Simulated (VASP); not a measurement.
Write the native input for VASP 6.6.1 that does the following.

```
Task                   : single point
Functional             : r2SCAN
Potentials or basis    : VASP PAW PBE potentials, release 64 (Hf_pv, B)
Cutoff                 : 520 eV
k mesh                 : 7 × 7 × 6
Occupations            : fermi-dirac, width 0.1 eV
Spin                   : no spin polarisation
Dipole correction      : no
Further INCAR settings : ALGO = Normal; EDIFF = 1e-06; NBANDS = 15
```

The system is HfB2.

```
Hf B
1.0
     3.10807    0.01172    0.02710
    -1.54388    2.74857   -0.01351
     0.03003    0.00006    3.43989
Hf B
1 2
Direct
  0.01369 0.03823 0.02143
  0.32875 0.68576 0.49700
  0.66449 0.30699 0.47054
```

One way to write it, as run:

POSCAR

```
HfB2
1.0
    3.1080725446      0.0117204006      0.0271046744
   -1.5438782590      2.7485737143     -0.0135074123
    0.0300297829      0.0000598998      3.4398876688
Hf B
1 2
Direct
    0.0136900000      0.0382300000      0.0214300000
    0.3287500000      0.6857600000      0.4970000000
    0.6644900000      0.3069900000      0.4705400000
```

INCAR.step1

```
PREC     = Accurate       # precision mode
ENCUT    = 520            # plane-wave cutoff, eV
ISMEAR   = -1             # smearing method
SIGMA    = 0.1            # smearing width, eV
LREAL    = False          # projectors in reciprocal space
LASPH    = True           # aspherical terms in the spheres
NELM     = 100            # most SCF steps
NBANDS   = 15             # bands
GGA      = PE             # functional
ALGO     = Normal         # electronic algorithm
EDIFF    = 1E-4           # SCF threshold, eV
LWAVE    = True           # write WAVECAR
LCHARG   = False          # write CHGCAR
```

INCAR.step2

```
PREC     = Accurate       # precision mode
ENCUT    = 520            # plane-wave cutoff, eV
EDIFF    = 1E-6           # SCF threshold, eV
ISMEAR   = -1             # smearing method
SIGMA    = 0.1            # smearing width, eV
LREAL    = False          # projectors in reciprocal space
LASPH    = True           # aspherical terms in the spheres
NELM     = 100            # most SCF steps
ALGO     = Normal         # electronic algorithm
ISIF     = 2              # what is computed and relaxed
LWAVE    = False          # write WAVECAR
LCHARG   = False          # write CHGCAR
METAGGA  = R2SCAN         # meta-GGA
LMIXTAU  = True         
NBANDS   = 15             # bands
ISTART   = 1
```

KPOINTS

```
regular mesh
0
Gamma
  7 7 6
```

Potentials or basis: VASP PAW PBE potentials, release 64 (Hf_pv, B).

Command:

```bash
$ cat potpaw_PBE.64/Hf_pv/POTCAR potpaw_PBE.64/B/POTCAR > POTCAR
$ cp INCAR.step1 INCAR
$ mpirun -np 1 vasp_std > vasp.out
$ cp INCAR.step2 INCAR
$ mpirun -np 1 vasp_std > vasp.out
```

Results of the run:

* Pressure: 6.2 GPa
* Largest force: 3.223 eV/Å
* Band gap on the k mesh: zero (bands 8 and 9 overlap by 0.57 eV)

Caveat: the stress differs along the axes, from -3 to 13 GPa; the PAW data sets were made with another functional, which shifts forces and pressure a little; spin-orbit coupling is left out, which moves the levels of the heavy elements.

Run time: 3.4 min on 1 thread of AMD EPYC 7R13 Processor (Zen 3), on a shared host, peak memory 0.17 GiB.
